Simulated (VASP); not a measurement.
# Zr3Si2 (P42_12) in VASP: notebook, part 2 of 2

VASP 6.6.1. Earlier steps stand in the parts before.

## (4) Single point, PBEsol (atoms displaced along a vibrational mode)

File INCAR:

```
PREC = Accurate
ENCUT = 520
EDIFF = 1E-7
ISMEAR = 0
SIGMA = 0.15
LREAL = F
LASPH = T
NELM = 80
ALGO = Fast
ISIF = 2
LWAVE = F
LCHARG = F
GGA = PS
NBANDS = 55
```

File KPOINTS:

```
Automatic mesh
0
Gamma
  6 6 12
```

File POSCAR:

```
Zr3Si2
1.0
    7.0655778271      0.0000000000      0.0000000000
    0.0000000000      7.0655778271      0.0000000000
    0.0000000000      0.0000000000      3.6444907296
Zr Si
6 4
Direct
    0.1744786434      0.6744786434      0.5000000000
    0.8255213566      0.3255213566      0.5000000000
    0.3255213566      0.1744786434      0.5000000000
    0.6744786434      0.8255213566      0.5000000000
    0.0000000000      0.0000000000     -0.0041158014
    0.5000000000      0.5000000000      0.0041158014
    0.6223900186      0.1223900186      0.0000000000
    0.3776099814      0.8776099814      0.0000000000
    0.8776099814      0.6223900186      0.0000000000
    0.1223900186      0.3776099814      0.0000000000
```

Potentials or basis: VASP PAW PBE potentials, release 64 (Zr_sv, Si).

Started as:

```bash
cat potpaw_PBE.64/Zr_sv/POTCAR potpaw_PBE.64/Si/POTCAR > POTCAR
mpirun -np 1 vasp_std > vasp.out
```

OUTCAR:

```text
PREC = Accurate
   ENCUT = 520
   EDIFF = 1E-7
   ISMEAR = 0
   LREAL = F
   LASPH = T
   NELM = 80
   ISIF = 2
   GGA = PS

 ion  position               nearest neighbor table
   1  0.174  0.674  0.500-   8 2.73   8 2.73  10 2.80   9 2.80   9 2.80  10 2.80   5 3.17   6 3.17
                             5 3.19   6 3.19   2 3.49   4 3.69   3 3.69   3 3.69   4 3.69
   2  0.826  0.326  0.500-   7 2.73   7 2.73  10 2.80   9 2.80   9 2.80  10 2.80   5 3.17   6 3.17
                             5 3.19   6 3.19   1 3.49   4 3.69   3 3.69   4 3.69   3 3.69
   3  0.326  0.174  0.500-  10 2.73  10 2.73   7 2.80   7 2.80   8 2.80   8 2.80   5 3.17   6 3.17
                             5 3.19   6 3.19   4 3.49   1 3.69   2 3.69   1 3.69   2 3.69
   4  0.674  0.826  0.500-   9 2.73   9 2.73   7 2.80   7 2.80   8 2.80   8 2.80   5 3.17   6 3.17
                             5 3.19   6 3.19   3 3.49   1 3.69   2 3.69   2 3.69   1 3.69
   5  0.000  0.000  0.996-   7 2.80   8 2.80   9 2.80  10 2.80   1 3.17   2 3.17   3 3.17   4 3.17
                             1 3.19   2 3.19   3 3.19   4 3.19
   6  0.500  0.500  0.004-   7 2.80   8 2.80   9 2.80  10 2.80   1 3.17   2 3.17   3 3.17   4 3.17
                             1 3.19   2 3.19   3 3.19   4 3.19
   7  0.622  0.122  0.000-   8 2.45   2 2.73   2 2.73   3 2.80   4 2.80   3 2.80   4 2.80   5 2.80
[... 1614 lines left out ...]

  FORCE on cell =-STRESS in cart. coord.  units (eV):
  Direction    XX          YY          ZZ          XY          YZ          ZX
  --------------------------------------------------------------------------------------
  -------------------------------------------------------------------------------------
  Total        0.1486878      0.1486878      0.3928287      0.0000000      0.0000000     -0.0000000
  in kB        1.3093441      1.3093441      3.4592468      0.0000000      0.0000000     -0.0000000
  external PRESSURE =       2.0259783 kB  Pullay stress =       0.0000000 kB

 VOLUME and BASIS-vectors are now :
 -----------------------------------------------------------------------------
  energy-cutoff  :      520.00
  volume of cell :      181.94
      direct lattice vectors                 reciprocal lattice vectors
     7.065577827  0.000000000  0.000000000     0.141531241  0.000000000  0.000000000
     0.000000000  7.065577827  0.000000000     0.000000000  0.141531241  0.000000000
     0.000000000  0.000000000  3.644490730     0.000000000  0.000000000  0.274386759

 POSITION                                       TOTAL-FORCE (eV/Angst)
 -----------------------------------------------------------------------------------
      1.23279      4.76558      1.82225        -0.004609     -0.004609     -0.000000
      5.83279      2.30000      1.82225         0.004609      0.004609     -0.000000
      2.30000      1.23279      1.82225         0.004609     -0.004609      0.000000
      4.76558      5.83279      1.82225        -0.004609      0.004609      0.000000
      0.00000      0.00000      3.62949         0.000000      0.000000      0.084445
      3.53279      3.53279      0.01500         0.000000     -0.000000     -0.084445
      4.39755      0.86476      0.00000        -0.002857     -0.002857     -0.000000
      2.66803      6.20082      0.00000         0.002857      0.002857     -0.000000
      6.20082      4.39755      0.00000         0.002857     -0.002857      0.000000
      0.86476      2.66803      0.00000        -0.002857      0.002857      0.000000
 -----------------------------------------------------------------------------------
    total drift:                                0.000000     -0.000000      0.000000

  FREE ENERGIE OF THE ION-ELECTRON SYSTEM (eV)
  ---------------------------------------------------
  free  energy   TOTEN  =       -87.1171578552 eV

  energy  without entropy=      -87.0297863556  energy(sigma->0) =      -87.07347211
```

OSZICAR:

```text
N       E                     dE             d eps       ncg     rms          rms(c)
DAV:   1     0.823788431898E+03    0.82379E+03   -0.45088E+04  7700   0.157E+03
DAV:   2    -0.141907232595E+02   -0.83798E+03   -0.81694E+03  8598   0.442E+02
DAV:   3    -0.859061039420E+02   -0.71715E+02   -0.70442E+02 11816   0.993E+01
[... 19 lines left out ...]
RMM:  23    -0.871171572557E+02   -0.50335E-06   -0.47186E-06 11101   0.662E-03    0.102E-03
RMM:  24    -0.871171575447E+02   -0.28907E-06   -0.28485E-06 10210   0.542E-03    0.413E-04
RMM:  25    -0.871171576868E+02   -0.14205E-06   -0.17128E-06  9374   0.448E-03    0.179E-04
RMM:  26    -0.871171577989E+02   -0.11214E-06   -0.12616E-06  9070   0.392E-03    0.202E-04
RMM:  27    -0.871171578552E+02   -0.56249E-07   -0.85050E-07  8548   0.334E-03
   1 F= -.87117158E+02 E0= -.87073472E+02  d E =-.873715E-01
```

stdout:

```text
POSCAR found type information on POSCAR ZrSi
 POSCAR found :  2 types and      10 ions
 scaLAPACK will be used
[... 56 lines left out ...]
 num prob  num prob  num prob  num prob  num prob  num prob  num prob  num prob  num prob  num prob  num prob  num prob  num prob  num prob  num prob  num prob  num prob  num prob  num prob  num prob  num prob  num prob  num prob WARNING in EDDRMM: call to ZHEGV failed, returncode =   8  4     20
WARNING in EDDRMM: call to ZHEGV failed, returncode =   8  4     24
 num prob  num prob  num prob  num prob  num prob  num prob  num prob  num prob  num prob  num prob  num prob  num prob  num prob  num prob  num prob  num prob  num prob  num prob  num prob  num prob  num prob  num prob  num prob WARNING in EDDRMM: call to ZHEGV failed, returncode =   8  4      8
 num prob  num prob  num prob  num prob  num prob  num prob  num prob  num prob  num prob  num prob  n
```

Run time: 29 min. Hardware: 1 thread of Intel Xeon Platinum 8375C at 2.90GHz (Ice Lake), shared host; peak memory 0.61 GiB.

What came out:

| Quantity | Value |
| --- | --- |
| Free energy | -87.1172 eV |
| Pressure | 0.2 GPa |
| Largest force | 0.084 eV/Å |
| Band gap on the k mesh | zero (bands 44 and 45 overlap by 1.25 eV) |

Forces on the atoms (eV/Å):
```
Zr  -0.005 -0.005  0.000
Zr   0.005  0.005  0.000
Zr   0.005 -0.005  0.000
Zr  -0.005  0.005  0.000
Zr   0.000  0.000  0.084
Zr   0.000  0.000 -0.084
Si  -0.003 -0.003  0.000
Si   0.003  0.003  0.000
Si   0.003 -0.003  0.000
Si  -0.003  0.003  0.000
```

Caveat: the cell differs from its parent crystal (atoms displaced along a vibrational mode); the PAW data sets were made with another functional, which shifts forces and pressure a little.

## (5) The runs side by side

```tsv
cell	further INCAR settings	gap on the mesh (eV)	pressure (GPa)	largest force (eV/Å)
as given, atomic positions A	ALGO = Fast; EDIFF = 1e-06; NBANDS = 55	none	0.2	0.42
as given, atomic positions B	ALGO = Fast; EDIFF = 1e-06; NBANDS = 55	none	0.2	0.25
as given, atomic positions C	ALGO = Fast; EDIFF = 1e-07; NBANDS = 55	none	0.2	0.08
```

Alike in all rows: task single point; level PBEsol; potentials or basis VASP PAW PBE potentials, release 64 (Zr_sv, Si); no spin polarisation; k mesh 6 × 6 × 12; cutoff (eV) 520; smearing gaussian 0.15 eV.

Caveats: the PAW data sets were made with another functional, which shifts forces and pressure a little.

Total energies depend on the potentials used, so only differences within one code and one set of settings carry meaning.
